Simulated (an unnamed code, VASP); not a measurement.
## SiO2: VASP beside the unnamed code

File INCAR:

```
SYSTEM = SiO2
  PREC = Accurate
  ENCUT = 600
  EDIFF = 1E-6
  ISMEAR = 0
  SIGMA = 0.05
  LREAL = .FALSE.
  LASPH = .TRUE.
  NELM = 120
  ALGO = Normal
  ISIF = 2
  LWAVE = .FALSE.
  LCHARG = .FALSE.
  GGA = PS
  NBANDS = 34
  GGA_COMPAT = .FALSE.
```

KPOINTS

```
Automatic mesh
0
G
  6 6 4
  0 0 0
```

POSCAR

```
SiO2
1.0
    5.0797170108      0.0000000000      0.0000000000
   -2.5398585054      4.3991639754      0.0000000000
    0.0000000000      0.0000000000      5.5590141059
Si O
3 6
Direct
    0.4955465150      0.0000000000      0.0000000000
    0.5044534850      0.5044534850      0.3333333333
    0.0000000000      0.4955465150      0.6666666667
    0.4154623971      0.2172684433      0.1588711907
    0.2172684433      0.4154623971      0.5077954760
    0.7827315567      0.1981939537      0.8255378573
    0.5845376029      0.8018060463      0.1744621427
    0.8018060463      0.5845376029      0.4922045240
    0.1981939537      0.7827315567      0.8411288093
```

Input for the unnamed code:

```yaml
crystal:
  lattice:
    - [5.0797170108, 0.0, 0.0]
    - [-2.5398585054, 4.3991639754, 0.0]
    - [0.0, 0.0, 5.5590141059]
  atoms:
    - { symbol: Si, position: [0.495546515, 0.0, 0.0] }
    - { symbol: Si, position: [0.504453485, 0.504453485, 0.3333333333] }
    - { symbol: Si, position: [0.0, 0.495546515, 0.6666666667] }
    - { symbol: O, position: [0.4154623971, 0.2172684433, 0.1588711907] }
    - { symbol: O, position: [0.2172684433, 0.4154623971, 0.507795476] }
    - { symbol: O, position: [0.7827315567, 0.1981939537, 0.8255378573] }
    - { symbol: O, position: [0.5845376029, 0.8018060463, 0.1744621427] }
    - { symbol: O, position: [0.8018060463, 0.5845376029, 0.492204524] }
    - { symbol: O, position: [0.1981939537, 0.7827315567, 0.8411288093] }
basis:
  ecutwfc: 420
kpoints:
  mp_grid: { grid: [6, 6, 4] }
hamiltonian:
  xc: pbesol
scf:
  occupations: { method: gaussian, width: 0.05 }
output:
  forces: true
  stress: true
  eigenvalues: true
```

Change from the starting cell: mode 1 (-64.3 1/cm) frozen in, largest displacement +0.065 Å.

Alike in both runs: task single point; functional PBEsol; k mesh 6 × 6 × 4; occupations gaussian, width 0.05 eV; no spin polarisation.

|  | VASP | unnamed code |
| --- | --- | --- |
| version | VASP 6.6.1 | unnamed code |
| potentials or method | VASP PAW PBE potentials, release 64 (Si, O), cutoff 600 eV | scalar-relativistic, plane waves, PAW |
| valence electrons in the cell | 48 | 48 |

```csv
,VASP,unnamed code,unnamed code less VASP
gap on the k mesh at the Fermi level (eV),5.55,5.55,0.000
least direct gap on the mesh (eV),5.74,5.74,-0.003
pressure (GPa),0.0,-0.3,-0.31
rms of the force components (eV/Å),0.009,0.009,-0.0006
```

VASP's potentials were made for PBE, not for PBEsol. Atom by atom the forces differ by 0.002 eV/Å (rms over components). The functional is the same, so the differences come from potentials, cutoffs and numerics.

Cost of the runs:

- unnamed code: 4.6 s of wall time on 2 threads of an Arm Neoverse V1, started by `dft run input.yaml --threads 2 --pin off --max-ram 5120MiB --backend cpu --events-out ev --progress --plain --runs-dir out`.

Each run was timed once on a host shared with other jobs, which can slow it. A run may also have computed things that aren't shown. The unnamed code was a development build. These times show the scale of the cost.
